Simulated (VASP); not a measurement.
# MoSeS in VASP: single point with PBEsol

Aim: the single point of MoSeS with PBEsol.

Program: VASP 6.6.1. These are calculated values, not measurements. Logs are shortened: lines on timing, memory, paths and dates and some standing lists are left out, and cuts for length are marked.

## (1) The cell of the first run

The cell holds a slab with vacuum, 3 atoms: a = 3.203 Å, b = 3.203 Å, c = 25.389 Å, α = 90.00°, β = 90.00°, γ = 120.00°.

## (2) Single point, PBEsol

INCAR reads:

```
SYSTEM = MoSeS
PREC     = Accurate       ! precision mode
ENCUT    = 400            ! plane-wave cutoff, eV
EDIFF    = 1E-6           ! SCF threshold, eV
ISMEAR   = 0              ! smearing method
SIGMA    = 0.04           ! smearing width, eV
LREAL    = .FALSE.        ! projectors in reciprocal space
LASPH    = .TRUE.         ! aspherical terms in the spheres
NELM     = 120            ! most SCF steps
ALGO     = Normal         ! electronic algorithm
ISIF     = 2              ! what is computed and relaxed
LWAVE    = .FALSE.        ! write WAVECAR
LCHARG   = .FALSE.        ! write CHGCAR
LDIPOL   = .TRUE.       
IDIPOL   = 3            
DIPOL    = 0.5 0.5 0.632
GGA      = PS             ! functional
NBANDS   = 20             ! bands
GGA_COMPAT= .FALSE.      
NELMDL   = -8
```

KPOINTS reads:

```
regular mesh
0
G
  12 12 1
  0 0 0
```

POSCAR reads:

```
MoSeS
1.0
    3.2029125127      0.0000000000      0.0000000000
   -1.6014562563      2.7738036021      0.0000000000
    0.0000000000      0.0000000000     25.3886081250
S Mo Se
1 1 1
Direct
    0.6666666667      0.3333333333      0.5686423529
    0.0000000000      1.0000000000      0.6304084737
    0.6666666667      0.3333333333      0.6973640396
```

Potentials or basis: VASP PAW PBE potentials, release 64 (S, Mo_sv, Se).

Command:

```console
$ cat potpaw_PBE.64/S/POTCAR potpaw_PBE.64/Mo_sv/POTCAR potpaw_PBE.64/Se/POTCAR > POTCAR
$ mpirun -np 1 vasp_std > vasp.out
```

OUTCAR:

```text
SYSTEM = MoSeS
   PREC = Accurate
   ENCUT = 400
   EDIFF = 1E-6
   ISMEAR = 0
   LREAL = .FALSE.
   LASPH = .TRUE.
   NELM = 120
   ISIF = 2
   GGA = PS
   NELMDL = -8

 ion  position               nearest neighbor table
   1  0.667  0.333  0.569-   2 2.42   2 2.42   2 2.42
   2  0.000  0.000  0.630-   1 2.42   1 2.42   1 2.42   3 2.51   3 2.51   3 2.51
   3  0.667  0.333  0.697-   2 2.51   2 2.51   2 2.51

  LATTYP: Found a hexagonal cell.
 ALAT       =     3.2029125127
 C/A-ratio  =     7.9267254489

  Lattice vectors:

 A1 = (   3.2029125127,   0.0000000000,   0.0000000000)
 A2 = (  -1.6014562563,   2.7738036021,   0.0000000000)
 A3 = (   0.0000000000,   0.0000000000,  25.3886081250)

Analysis of symmetry for initial positions (statically):
=====================================================================
 Subroutine PRICEL returns:
 Original cell was already a primitive cell.

 Routine SETGRP: Setting up the symmetry group for a
 hexagonal supercell.

 Subroutine GETGRP returns: Found  6 space group operations
 (whereof  6 operations were pure point group operations)
 out of a pool of 24 trial point group operations.

The static configuration has the point symmetry C_3v.

Analysis of symmetry for dynamics (positions and initial velocities):
=====================================================================
 Subroutine PRICEL returns:
 Original cell was already a primitive cell.

 Routine SETGRP: Setting up the symmetry group for a
 hexagonal supercell.

 Subroutine GETGRP returns: Found  6 space group operations
 (whereof  6 operations were pure point group operations)
 out of a pool of 24 trial point group operations.

The dynamic configuration has the point symmetry C_3v.

 Subroutine INISYM returns: Found  6 space group operations
 (whereof  6 operations are pure point group operations),
 and found     1 'primitive' translations

----------------------------------------------------------------------------------------

                                     Primitive cell

  volume of cell :     225.5587

  direct lattice vectors                    reciprocal lattice vectors
     3.202912513  0.000000000  0.000000000     0.312215834  0.180257896  0.000000000
    -1.601456256  2.773803602  0.000000000     0.000000000  0.360515791  0.000000000
     0.000000000  0.000000000 25.388608125     0.000000000  0.000000000  0.039387744

  length of vectors
     3.202912513  3.202912513 25.388608125     0.360515791  0.360515791  0.039387744

  position of ions in fractional coordinates (direct lattice)
     0.666666667  0.333333333  0.568642353
     0.000000000  0.000000000  0.630408474
     0.666666667  0.333333333  0.697364040

  ion indices of the primitive-cell ions
   primitive index   ion index
                 1           1
                 2           2
                 3           3

----------------------------------------------------------------------------------------

 KPOINTS: regular mesh

Automatic generation of k-mesh.
 Grid dimensions read from file:
 generate k-points for:   12   12    1

 Generating k-lattice:

  Cartesian coordinates                     Fractional coordinates (reciprocal lattice)
     0.026017986  0.015021491  0.000000000     0.083333333 -0.000000000  0.000000000
     0.000000000  0.030042983  0.000000000     0.000000000  0.083333333  0.000000000
     0.000000000  0.000000000  0.039387744     0.000000000  0.000000000  1.000000000

  Length of vectors
     0.030042983  0.030042983  0.039387744

  Shift w.r.t. Gamma in fractional coordinates (k-lattice)
     0.000000000  0.000000000  0.000000000

 Subroutine IBZKPT returns following result:
 ===========================================

 Found     19 irreducible k-points:

 Following reciprocal coordinates:
            Coordinates               Weight
  0.000000  0.000000  0.000000      1.000000
  0.083333 -0.000000  0.000000      6.000000
  0.166667 -0.000000  0.000000      6.000000
  0.250000 -0.000000  0.000000      6.000000
  0.333333 -0.000000  0.000000      6.000000
  0.416667 -0.000000  0.000000      6.000000
[... 11 lines left out ...]
  0.333333  0.250000  0.000000     12.000000
  0.333333  0.333333  0.000000      2.000000
   k-points           NKPTS =     19   k-points in BZ     NKDIM =     19   number of bands    NBANDS=     20
   number of dos      NEDOS =    301   number of ions     NIONS =      3
   total plane-waves  NPLWV =  96768
   dimension x,y,z NGX =    24 NGY =   24 NGZ =  168
   dimension x,y,z NGXF=    48 NGYF=   48 NGZF=  336
   ions per type =               1   1   1
   NGX,Y,Z   is equivalent  to a cutoff of  12.46, 12.46, 11.00 a.u.
   NGXF,Y,Z  is equivalent  to a cutoff of  24.91, 24.91, 22.00 a.u.
 SYSTEM =  MoSeS
   PREC   = accura    normal or accurate (medium, high low for compatibility)
   ISTART =      0    job   : 0-new  1-cont  2-samecut
   ICHARG =      2    charge: 1-file 2-atom 10-const
   ISPIN  =      1    spin polarized calculation?
   LNONCOLLINEAR =      F non collinear calculations
   LSORBIT =      F    spin-orbit coupling
   LASPH  =      T    aspherical Exc in radial PAW
   ENCUT  =  400.0 eV  29.40 Ry    5.42 a.u.   5.22  5.22 41.40*2*pi/ulx,y,z
   NELM   =    120;   NELMIN=  2; NELMDL= -8     # of ELM steps
   EDIFF  = 0.1E-05   stopping-criterion for ELM
   LREAL  =      F    real-space projection
   EDIFFG = 0.1E-04   stopping-criterion for IOM
   NSW    =      0    number of steps for IOM
   IBRION =     -1    ionic relax: 0-MD 1-quasi-New 2-CG
   NFREE  =      0    steps in history (QN), initial steepest desc. (CG)
   ISIF   =      2    stress and relaxation
   ISYM   =      2    0-nonsym 1-usesym 2-fastsym
   POTIM  = 0.5000    time-step for ionic-motion
   TEBEG  =    0.0;   TEEND  =   0.0 temperature during run
   PSTRESS=    0.0 pullay stress
   NELECT =      26.0000    total number of electrons
   NUPDOWN=      -1.0000    fix difference up-down
   EMIN   =  10.00;   EMAX   =-10.00  energy-range for DOS
   EFERMI =   0.00;   METHOD = LEGACY
   ISMEAR =     0;   SIGMA  =   0.04  broadening in eV -4-tet -1-fermi 0-gaus
   EFERMI_NEDOS =   21; number of points for ismear=-14 and -15
   IALGO  =     38    algorithm
   IMIX   =      4    mixing-type and parameters
     AMIX     =   0.40;   BMIX     =  1.00
     AMIX_MAG =   1.60;   BMIX_MAG =  1.00
  volume/ion in A,a.u.               =      75.19       507.38
  Fermi-wavevector in a.u.,A,eV,Ry     =   0.796733  1.505607  8.636750  0.634783
  Thomas-Fermi vector in A             =   1.903313
   LORBIT       =      0    0 simple, 1 ext, 2 COOP (PROOUT), +10 PAW based schemes
   GGA     = PS    functional components
   LHFCALC =     F    Hartree Fock is set to
   AEXX    =    0.0000 exact exchange contribution
   IVDW    =     0    specifies the selected vdW correction
   LEPSILON=     F    determine dielectric tensor
   LRPA    =     F    only Hartree local field effects (RPA)
 non-spin polarized calculation
 Gauss-broadening in eV      SIGMA  =   0.04
  energy-cutoff  :      400.00
  volume of cell :      225.56
 maximum number of plane-waves:      4119
 NGX is ok and might be reduce to    24
   NGX = 11   NGY = 11   NGZ = 83

 dipolmoment           0.000000      0.000000      0.000019 electrons x Angstroem

 number of electron      26.0000003 magnetization

 dipolmoment           0.000000      0.000000     -0.033246 electrons x Angstroem

 Free energy of the ion-electron system (eV)
  ---------------------------------------------------
  ext. energy  EPLUGINS =         0.00000000
  ---------------------------------------------------
  free energy    TOTEN  =       -22.46483012 eV

  energy without entropy =      -22.46483012  energy(sigma->0) =      -22.46483012

 E-fermi :  -2.2826     XC(G=0):  -3.1365

 val. band max:       -2.6000892772   @ k =   0.3333   0.3333   0.0000
 cond. band min:      -0.9177836718   @ k =   0.1667   0.1667   0.0000
 fundamental gap:      1.6823056054
 Fermi energy:        -2.2825725999

 k-point     1 :       0.0000    0.0000    0.0000
  band No.  band energies     occupation
      1     -63.3031      2.00000
      2     -37.5145      2.00000
      3     -37.2678      2.00000
      4     -37.2678      2.00000
      5     -16.9531      2.00000
      6     -15.6134      2.00000
[... 12 lines left out ...]
     19       2.9823      0.00000
     20       3.0323      0.00000

 k-point     2 :       0.0833   -0.0000    0.0000
  band No.  band energies     occupation
      1     -63.3007      2.00000
      2     -37.5096      2.00000
      3     -37.2918      2.00000
      4     -37.2732      2.00000
      5     -16.8498      2.00000
      6     -15.5597      2.00000
[... 12 lines left out ...]
     19       3.1547      0.00000
     20       3.1790      0.00000

 k-point     3 :       0.1667   -0.0000    0.0000
  band No.  band energies     occupation
      1     -63.2944      2.00000
      2     -37.4964      2.00000
      3     -37.3569      2.00000
      4     -37.2881      2.00000
      5     -16.5542      2.00000
      6     -15.4063      2.00000
[... 12 lines left out ...]
     19       3.5559      0.00000
     20       3.5949      0.00000

 k-point     4 :       0.2500   -0.0000    0.0000
  band No.  band energies     occupation
      1     -63.2857      2.00000
      2     -37.4783      2.00000
      3     -37.4448      2.00000
      4     -37.3085      2.00000
      5     -16.1109      2.00000
      6     -15.1781      2.00000
[... 12 lines left out ...]
     19       4.1490      0.00000
     20       4.2475      0.00000

 k-point     5 :       0.3333   -0.0000    0.0000
  band No.  band energies     occupation
      1     -63.2770      2.00000
      2     -37.5315      2.00000
      3     -37.4603      2.00000
      4     -37.3288      2.00000
      5     -15.6053      2.00000
      6     -14.9205      2.00000
[... 12 lines left out ...]
     19       4.7703      0.00000
     20       4.9520      0.00000

 k-point     6 :       0.4167   -0.0000    0.0000
  band No.  band energies     occupation
      1     -63.2706      2.00000
      2     -37.5942      2.00000
      3     -37.4470      2.00000
      4     -37.3436      2.00000
      5     -15.1806      2.00000
      6     -14.7015      2.00000
[... 12 lines left out ...]
     19       4.8303      0.00000
     20       4.9970      0.00000

 k-point     7 :       0.5000   -0.0000    0.0000
  band No.  band energies     occupation
      1     -63.2682      2.00000
      2     -37.6169      2.00000
      3     -37.4421      2.00000
      4     -37.3490      2.00000
      5     -15.0122      2.00000
      6     -14.6090      2.00000
[... 12 lines left out ...]
     19       5.0159      0.00000
     20       5.2402      0.00000
[... 162 lines left out ...]
 k-point    15 :       0.3333    0.1667    0.0000
  band No.  band energies     occupation
      1     -63.2682      2.00000
      2     -37.5733      2.00000
      3     -37.4422      2.00000
      4     -37.3942      2.00000
      5     -15.0350      2.00000
      6     -14.6062      2.00000
[... 12 lines left out ...]
     19       5.4822      0.00000
     20       5.9936      0.00000

 k-point    16 :       0.4167    0.1667    0.0000
  band No.  band energies     occupation
      1     -63.2662      2.00000
      2     -37.5884      2.00000
      3     -37.4380      2.00000
      4     -37.4036      2.00000
      5     -14.8887      2.00000
      6     -14.5196      2.00000
[... 12 lines left out ...]
     19       6.0146      0.00000
     20       6.4081      0.00000

 k-point    17 :       0.2500    0.2500    0.0000
  band No.  band energies     occupation
      1     -63.2682      2.00000
      2     -37.5526      2.00000
      3     -37.4422      2.00000
      4     -37.4152      2.00000
      5     -15.0427      2.00000
      6     -14.6050      2.00000
[... 12 lines left out ...]
     19       5.4097      0.00000
     20       5.8390      0.00000

 k-point    18 :       0.3333    0.2500    0.0000
  band No.  band energies     occupation
      1     -63.2650      2.00000
      2     -37.5568      2.00000
      3     -37.4502      2.00000
      4     -37.4356      2.00000
      5     -14.8169      2.00000
      6     -14.4659      2.00000
[... 12 lines left out ...]
     19       5.2810      0.00000
     20       6.4009      0.00000

 k-point    19 :       0.3333    0.3333    0.0000
  band No.  band energies     occupation
      1     -63.2639      2.00000
      2     -37.5301      2.00000
      3     -37.4916      2.00000
      4     -37.4331      2.00000
      5     -14.7367      2.00000
      6     -14.4098      2.00000
[... 12 lines left out ...]
     19       4.4944      0.00000
     20       6.7717      0.00000

------------------------ aborting loop because EDIFF is reached ----------------------------------------

 vacuum level on the upper side and lower side of the slab       (xc-potential included)        -0.342         0.319

  FORCE on cell =-STRESS in cart. coord.  units (eV):
  Direction    XX          YY          ZZ          XY          YZ          ZX
  --------------------------------------------------------------------------------------
  -------------------------------------------------------------------------------------
  Total       -0.4755694     -0.4755694     -1.3156008     -0.0000000      0.0000000     -0.0000000
  in kB       -3.3780401     -3.3780401     -9.3449079     -0.0000000      0.0000000     -0.0000000
  external PRESSURE =      -5.3669960 kB  Pullay stress =       0.0000000 kB

 VOLUME and BASIS-vectors are now :
 -----------------------------------------------------------------------------
  energy-cutoff  :      400.00
  volume of cell :      225.56
      direct lattice vectors                 reciprocal lattice vectors
     3.202912513  0.000000000  0.000000000     0.312215834  0.180257896  0.000000000
    -1.601456256  2.773803602  0.000000000     0.000000000  0.360515791  0.000000000
     0.000000000  0.000000000 25.388608125     0.000000000  0.000000000  0.039387744

 POSITION                                       TOTAL-FORCE (eV/Angst)
 -----------------------------------------------------------------------------------
      1.60146      0.92460     14.43704        -0.000000     -0.000000      0.699175
      0.00000      0.00000     16.00519         0.000000     -0.000000     -0.637557
      1.60146      0.92460     17.70510        -0.000000      0.000000     -0.061618
 -----------------------------------------------------------------------------------
    total drift:                               -0.000000      0.000000      0.000704

  FREE ENERGIE OF THE ION-ELECTRON SYSTEM (eV)
  ---------------------------------------------------
  free  energy   TOTEN  =       -22.4648301183 eV

  energy  without entropy=      -22.4648301183  energy(sigma->0) =      -22.46483012

 vacuum level on the upper side and lower side of the slab         2.667         3.344
```

Wall time 73 s (1 thread of Intel Xeon 8481C, shared host); peak memory 0.3 GiB.

What came out:

| Quantity | Value |
| --- | --- |
| Free energy | -22.4648 eV |
| Largest force | 0.699 eV/Å |
| Band gap on the k mesh | 1.68 eV (least direct gap 1.74 eV) |

Forces on the atoms (eV/Å):
```
S    0.000  0.000  0.699
Mo   0.000  0.000 -0.638
Se   0.000  0.000 -0.062
```

Levels at points of the mesh, in eV from the valence-band top:
```csv
k point,band 10,band 11,band 12,band 13,band 14,band 15,band 16,band 17
"(0.00, 0.00, 0.00)",-2.04,-1.13,-1.13,-0.24,2.84,2.84,3.29,3.29
"(0.50, 0.00, 0.00)",-2.92,-2.01,-0.70,-0.64,2.23,2.61,3.72,4.23
```

Caveat: the PAW data sets were made with another functional, which shifts forces and pressure a little.
